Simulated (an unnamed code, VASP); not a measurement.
# One calculation of Ga, two programs

```
Ga
1.0
     2.23029   -3.73410    0.00000
     2.23029    3.73410    0.00000
     0.00000    0.00000    4.41881
Ga
4
Cartesian
  2.2303 -1.1663 1.8279
  2.2303 -2.5678 4.0373
  2.2303 1.1663 2.5909
  2.2303 2.5678 0.3815
```

Alike in both runs: functional LDA; k mesh 10 × 10 × 8; occupations fermi-dirac, width 0.15 eV; no spin polarisation.

The unnamed code relaxed the structure, and its values are those at the end. VASP's run is a single point on that final structure, the one shown.

|  | VASP | unnamed code |
| --- | --- | --- |
| version | VASP 6.6.1 | unnamed code |
| potentials or method | VASP PAW LDA potentials, release 64 (Ga_d), cutoff 520 eV | scalar-relativistic, plane waves, PAW |
| valence electrons in the cell | 52 | 52 |

VASP gave:

```
gap on the k mesh at the Fermi level (eV) : none
pressure (GPa)                            : 0.2
```

What did the unnamed code give for the same quantities?

gap on the k mesh at the Fermi level (eV): none; pressure (GPa): 0.0.

LDA's correlation is that of Perdew and Zunger in VASP and of Perdew and Wang (1992) in the unnamed code. A gap of «none» marks a metal or a gap that the smearing closes.

Run times:

- unnamed code: 13 s of wall time on 8 threads of an Intel Xeon Platinum 8375C (Ice Lake), started by `dft run input.yaml --threads 8 --pin off --max-ram 22528MiB --backend cpu --events-out ev --progress --plain --runs-dir out`.

Each time is that of a single run on a host shared with other jobs, which can slow it. The unnamed code's time covers its whole relaxation, of 5 steps. The unnamed code was a development build.
